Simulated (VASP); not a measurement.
# Al2Cu in VASP: notebook

The runs below take Al2Cu through relaxation of cell and atoms, single point, with PBEsol.

Everything below comes from runs of VASP 6.6.1. Logs are shortened: lines on timing, memory, paths and dates and some standing lists are left out, and cuts for length are marked.

## Step 1: The cell of the first run

It takes space group I4/mmm (No. 139, tetragonal). The conventional cell has a = 4.061 Å, b = 4.061 Å, c = 5.702 Å, α = 90.00°, β = 90.00°, γ = 90.00°. Al (site symmetry -4m2) has 4 Cu at 2.48 Å and 6 Al at 2.85 to 2.87 Å within 3.3 Å. Cu (site symmetry 4/mmm) has 8 Al at 2.48 Å within 3.3 Å.

## Step 2: Relaxation of cell and atoms, PBEsol

The input, INCAR:

```
PREC = Accurate
ENCUT = 600
EDIFF = 1E-6
ISMEAR = 0
SIGMA = 0.1
LREAL = False
LASPH = True
NELM = 80
ALGO = Fast
ISIF = 3
LWAVE = False
LCHARG = False
GGA = PS
IBRION = 2
NSW = 100
EDIFFG = -0.005
```

The input, KPOINTS:

```
regular mesh
0
Gamma
  14 14 14
```

The input, POSCAR:

```
Al2Cu
1.0
   -2.0303375000      2.0303375000      2.8510940000
    2.0303375000     -2.0303375000      2.8510940000
    2.0303375000      2.0303375000     -2.8510940000
Al Cu
2 1
Direct
    0.7500000000      0.2500000000      0.5000000000
    0.2500000000      0.7500000000      0.5000000000
    0.5000000000      0.5000000000      0.0000000000
```

Potentials or basis: VASP PAW PBE potentials, release 64 (Al, Cu).

Launch:

```
> cat potpaw_PBE.64/Al/POTCAR potpaw_PBE.64/Cu/POTCAR > POTCAR
> mpirun -np 1 vasp_std > vasp.out
```

OUTCAR:

```text
PREC = Accurate
   ENCUT = 600
   EDIFF = 1E-6
   ISMEAR = 0
   LREAL = False
   LASPH = True
   NELM = 80
   ISIF = 3
   GGA = PS
   IBRION = 2
   NSW = 100
   EDIFFG = -0.005

 ion  position               nearest neighbor table
   1  0.750  0.250  0.500-   3 2.48   3 2.48   3 2.48   3 2.48   2 2.85   2 2.85   2 2.87   2 2.87
                             2 2.87   2 2.87
   2  0.250  0.750  0.500-   3 2.48   3 2.48   3 2.48   3 2.48   1 2.85   1 2.85   1 2.87   1 2.87
                             1 2.87   1 2.87
   3  0.500  0.500  0.000-   2 2.48   1 2.48   1 2.48   2 2.48   1 2.48   2 2.48   2 2.48   1 2.48

  LATTYP: Found a body centered tetragonal cell.
 ALAT       =     4.0606750000
 C/A-ratio  =     1.4042463384

  Lattice vectors:

 A1 = (  -2.0303375000,   2.0303375000,   2.8510940000)
 A2 = (   2.0303375000,  -2.0303375000,   2.8510940000)
 A3 = (   2.0303375000,   2.0303375000,  -2.8510940000)

Analysis of symmetry for initial positions (statically):
=====================================================================
 Subroutine PRICEL returns:
 Original cell was already a primitive cell.

 Routine SETGRP: Setting up the symmetry group for a
 body centered tetragonal supercell.

 Subroutine GETGRP returns: Found 16 space group operations
 (whereof 16 operations were pure point group operations)
 out of a pool of 16 trial point group operations.

The static configuration has the point symmetry D_4h.

Analysis of symmetry for dynamics (positions and initial velocities):
=====================================================================
 Subroutine PRICEL returns:
 Original cell was already a primitive cell.

 Routine SETGRP: Setting up the symmetry group for a
 body centered tetragonal supercell.

 Subroutine GETGRP returns: Found 16 space group operations
 (whereof 16 operations were pure point group operations)
 out of a pool of 16 trial point group operations.

The dynamic configuration has the point symmetry D_4h.

 Subroutine INISYM returns: Found 16 space group operations
 (whereof 16 operations are pure point group operations),
 and found     1 'primitive' translations

----------------------------------------------------------------------------------------

                                     Primitive cell

  volume of cell :      47.0119

  direct lattice vectors                    reciprocal lattice vectors
    -2.030337500  2.030337500  2.851094000     0.000000000  0.246264476  0.175371279
     2.030337500 -2.030337500  2.851094000     0.246264476  0.000000000  0.175371279
     2.030337500  2.030337500 -2.851094000     0.246264476  0.246264476  0.000000000

  length of vectors
     4.046390703  4.046390703  4.046390703     0.302326442  0.302326442  0.348270562

  position of ions in fractional coordinates (direct lattice)
     0.750000000  0.250000000  0.500000000
     0.250000000  0.750000000  0.500000000
     0.500000000  0.500000000  0.000000000

  ion indices of the primitive-cell ions
   primitive index   ion index
                 1           1
                 2           2
                 3           3

----------------------------------------------------------------------------------------

 KPOINTS: regular mesh

Automatic generation of k-mesh.
 Grid dimensions read from file:
 generate k-points for:   14   14   14

 Generating k-lattice:

  Cartesian coordinates                     Fractional coordinates (reciprocal lattice)
     0.000000000  0.017590320  0.012526520     0.071428571  0.000000000  0.000000000
     0.017590320  0.000000000  0.012526520     0.000000000  0.071428571  0.000000000
     0.017590320  0.017590320  0.000000000     0.000000000  0.000000000  0.071428571

  Length of vectors
     0.021594746  0.021594746  0.024876469

  Shift w.r.t. Gamma in fractional coordinates (k-lattice)
     0.000000000  0.000000000  0.000000000

 Subroutine IBZKPT returns following result:
 ===========================================

 Found    244 irreducible k-points:

 Following reciprocal coordinates:
            Coordinates               Weight
  0.000000  0.000000  0.000000      1.000000
  0.071429 -0.000000  0.000000      8.000000
  0.142857 -0.000000  0.000000      8.000000
  0.214286 -0.000000  0.000000      8.000000
  0.285714  0.000000  0.000000      8.000000
  0.357143  0.000000  0.000000      8.000000
[... 16 lines left out ...]
  0.214286  0.142857  0.000000     16.000000
  0.285714  0.142857  0.000000     16.000000
 [... further k-points ...]
   k-points           NKPTS =    244   k-points in BZ     NKDIM =    244   number of bands    NBANDS=     12
   number of dos      NEDOS =    301   number of ions     NIONS =      3
   total plane-waves  NPLWV =  32768
   dimension x,y,z NGX =    32 NGY =   32 NGZ =   32
   dimension x,y,z NGXF=    64 NGYF=   64 NGZF=   64
   ions per type =               2   1
   NGX,Y,Z   is equivalent  to a cutoff of  13.15, 13.15, 13.15 a.u.
   NGXF,Y,Z  is equivalent  to a cutoff of  26.29, 26.29, 26.29 a.u.
 SYSTEM =  unknown system
   PREC   = accura    normal or accurate (medium, high low for compatibility)
   ISTART =      0    job   : 0-new  1-cont  2-samecut
   ICHARG =      2    charge: 1-file 2-atom 10-const
   ISPIN  =      1    spin polarized calculation?
   LNONCOLLINEAR =      F non collinear calculations
   LSORBIT =      F    spin-orbit coupling
   LASPH  =      T    aspherical Exc in radial PAW
   ENCUT  =  600.0 eV  44.10 Ry    6.64 a.u.   8.08  8.08  8.08*2*pi/ulx,y,z
   NELM   =     80;   NELMIN=  2; NELMDL= -5     # of ELM steps
   EDIFF  = 0.1E-05   stopping-criterion for ELM
   LREAL  =      F    real-space projection
   EDIFFG = -.5E-02   stopping-criterion for IOM
   NSW    =    100    number of steps for IOM
   IBRION =      2    ionic relax: 0-MD 1-quasi-New 2-CG
   NFREE  =      1    steps in history (QN), initial steepest desc. (CG)
   ISIF   =      3    stress and relaxation
   ISYM   =      2    0-nonsym 1-usesym 2-fastsym
   POTIM  = 0.5000    time-step for ionic-motion
   TEBEG  =    0.0;   TEEND  =   0.0 temperature during run
   PSTRESS=    0.0 pullay stress
   NELECT =      17.0000    total number of electrons
   NUPDOWN=      -1.0000    fix difference up-down
   EMIN   =  10.00;   EMAX   =-10.00  energy-range for DOS
   EFERMI =   0.00;   METHOD = LEGACY
   ISMEAR =     0;   SIGMA  =   0.10  broadening in eV -4-tet -1-fermi 0-gaus
   EFERMI_NEDOS =   21; number of points for ismear=-14 and -15
   IALGO  =     68    algorithm
   IMIX   =      4    mixing-type and parameters
     AMIX     =   0.40;   BMIX     =  1.00
     AMIX_MAG =   1.60;   BMIX_MAG =  1.00
  volume/ion in A,a.u.               =      15.67       105.75
  Fermi-wavevector in a.u.,A,eV,Ry     =   1.166331  2.204046 18.508385  1.360328
  Thomas-Fermi vector in A             =   2.302845
   LORBIT       =      0    0 simple, 1 ext, 2 COOP (PROOUT), +10 PAW based schemes
   GGA     = PS    functional components
   LHFCALC =     F    Hartree Fock is set to
   AEXX    =    0.0000 exact exchange contribution
   IVDW    =     0    specifies the selected vdW correction
   LEPSILON=     F    determine dielectric tensor
   LRPA    =     F    only Hartree local field effects (RPA)
 conjugate gradient relaxation of ions
 non-spin polarized calculation
 RMM-DIIS sequential band-by-band and
 Gauss-broadening in eV      SIGMA  =   0.10
  energy-cutoff  :      600.00
  volume of cell :       47.01
 maximum number of plane-waves:      1588
   NGX = 17   NGY = 17   NGZ = 17

--------------------------------------- Ionic step        1  -------------------------------------------

 number of electron      17.0000011 magnetization

 Free energy of the ion-electron system (eV)
  ---------------------------------------------------
  ext. energy  EPLUGINS =         0.00000000
  ---------------------------------------------------
  free energy    TOTEN  =       -13.01479326 eV

  energy without entropy =      -13.00976273  energy(sigma->0) =      -13.01227799

------------------------ aborting loop because EDIFF is reached ----------------------------------------

  FORCE on cell =-STRESS in cart. coord.  units (eV):
  Direction    XX          YY          ZZ          XY          YZ          ZX
  --------------------------------------------------------------------------------------
  -------------------------------------------------------------------------------------
  Total       -0.0626421     -0.0626421      0.1370337      0.0000000      0.0000000      0.0000000
  in kB       -2.1348561     -2.1348561      4.6701423      0.0000000      0.0000000      0.0000000
  external PRESSURE =       0.1334767 kB  Pullay stress =       0.0000000 kB
[... 92 lines left out ...]
  FREE ENERGIE OF THE ION-ELECTRON SYSTEM (eV)
  ---------------------------------------------------
  free  energy   TOTEN  =       -13.0152729089 eV

  energy  without entropy=      -13.0101946229  energy(sigma->0) =      -13.01273377

[... ionic steps 4 to 8 ...]

--------------------------------------- Ionic step        9  -------------------------------------------

 number of electron      17.0000010 magnetization

------------------------ aborting loop because EDIFF is reached ----------------------------------------
[... 69 lines left out ...]
--------------------------------------- Ionic step       11  -------------------------------------------

 number of electron      17.0000010 magnetization

 Free energy of the ion-electron system (eV)
  ---------------------------------------------------
  ext. energy  EPLUGINS =         0.00000000
  ---------------------------------------------------
  free energy    TOTEN  =       -13.01527729 eV

  energy without entropy =      -13.01018980  energy(sigma->0) =      -13.01273354

 E-fermi :   7.0755     XC(G=0): -10.6218

 val. band max:        7.0581891903   @ k =  -0.1429  -0.2857   0.1429
 cond. band min:       7.0988176170   @ k =   0.1429  -0.0000   0.0000
 fundamental gap:      0.0406284266
 Fermi energy:         7.0754704119

 k-point     1 :       0.0000    0.0000    0.0000
  band No.  band energies     occupation
      1      -3.2149      2.00000
      2       2.4533      2.00000
      3       2.4533      2.00000
      4       2.4533      2.00000
      5       3.0211      2.00000
      6       3.0211      2.00000
      7       9.9717      0.00000
      8       9.9718      0.00000
      9       9.9718      0.00000
     10      10.0242      0.00000
     11      10.0242      0.00000
     12      10.0244      0.00000
[... 331 lines left out ...]
 k-point    24 :       0.2857    0.1429    0.0000
  band No.  band energies     occupation
      1      -1.5128      2.00000
      2       1.8403      2.00000
      3       2.5317      2.00000
      4       2.6510      2.00000
      5       2.9623      2.00000
      6       3.0837      2.00000
      7       3.9821      2.00000
      8       5.9088      2.00000
      9       8.0217      0.00000
     10      10.0632      0.00000
     11      10.7000      0.00000
     12      11.9316      0.00000

 [... further k-points ...]

------------------------ aborting loop because EDIFF is reached ----------------------------------------

  FORCE on cell =-STRESS in cart. coord.  units (eV):
  Direction    XX          YY          ZZ          XY          YZ          ZX
  --------------------------------------------------------------------------------------
  -------------------------------------------------------------------------------------
  Total       -0.0026450     -0.0026450     -0.0025749      0.0000000      0.0000000      0.0000000
  in kB       -0.0899865     -0.0899865     -0.0876028      0.0000000      0.0000000      0.0000000
  external PRESSURE =      -0.0891919 kB  Pullay stress =       0.0000000 kB
[... 18 lines left out ...]
  FREE ENERGIE OF THE ION-ELECTRON SYSTEM (eV)
  ---------------------------------------------------
  free  energy   TOTEN  =       -13.0152772860 eV

  energy  without entropy=      -13.0101898019  energy(sigma->0) =      -13.01273354

 reached required accuracy - stopping structural energy minimisation
```

Wall time 9 min (1 thread of Intel Xeon Platinum 8259CL at 2.50GHz (Skylake/Cascade Lake), shared host); peak memory 0.34 GiB.

Results:

```
Free energy                           : -13.0153 eV
Relaxed volume                        : 15.70 Å³/atom
Relaxed cell                          : a = 4.053 Å, b = 4.053 Å, c = 4.053 Å, α = 120.00°, β = 120.00°, γ = 90.00°
Space group after relaxing (to 0.1 Å) : Fm-3m (No. 225)
Energy gained by relaxing             : 0.2 meV/atom
Ionic steps                           : 11
Pressure after relaxing               : 0.0 GPa
Band gap on the k mesh                : zero (an odd number of electrons rules out a gap without spin polarisation)
```

The path:
```
step  energy change (eV)  largest force (eV/Å)  pressure (GPa)  volume (Å³)
   1              0.0000                0.0000            0.01        47.01
   2             -0.0003                0.0000            0.00        47.02
   3             -0.0005                0.0000            0.15        47.03
   4             -0.0004                0.0000           -0.25        47.16
   5             -0.0005                0.0000           -0.05        47.07
   6             -0.0005                0.0000            0.16        47.06
   7             -0.0005                0.0000           -0.11        47.07
   8             -0.0005                0.0000            0.07        47.06
   9             -0.0005                0.0000           -0.20        47.07
  10             -0.0005                0.0000            0.08        47.07
  11             -0.0005                0.0000           -0.01        47.09
```

Final structure:
```yaml
crystal:
  lattice:
    - [-2.02671, 2.02671, 2.86627]
    - [2.02671, -2.02671, 2.86627]
    - [2.02671, 2.02671, -2.86627]
  atoms:
    - { symbol: Al, position: [0.75000, 0.25000, 0.50000] }
    - { symbol: Al, position: [0.25000, 0.75000, 0.50000] }
    - { symbol: Cu, position: [0.50000, 0.50000, 0.00000] }
```

Levels at points of the mesh, in eV from the Fermi level:
| k point | band 5 | band 6 | band 7 | band 8 | band 9 | band 10 | band 11 | band 12 |
| --- | --- | --- | --- | --- | --- | --- | --- | --- |
| (0.00, 0.00, 0.00) | -4.05 | -4.05 | 2.90 | 2.90 | 2.90 | 2.95 | 2.95 | 2.95 |
| (0.50, 0.00, 0.00) | -4.02 | -3.99 | -3.99 | 0.61 | 0.61 | 2.94 | 2.94 | 3.83 |
| (0.50, 0.50, 0.00) | -4.12 | -3.89 | -3.78 | -2.00 | -2.00 | 0.37 | 1.49 | 9.04 |
| (0.50, 0.50, 0.50) | -4.12 | -3.89 | -3.78 | -2.00 | -2.00 | 0.37 | 1.49 | 9.04 |

Caveat: the PAW data sets were made with another functional, which shifts forces and pressure a little.

(Continued in part 2 of 2.)

The gap in the log of VASP goes by the Fermi energy; the results here count the filled bands.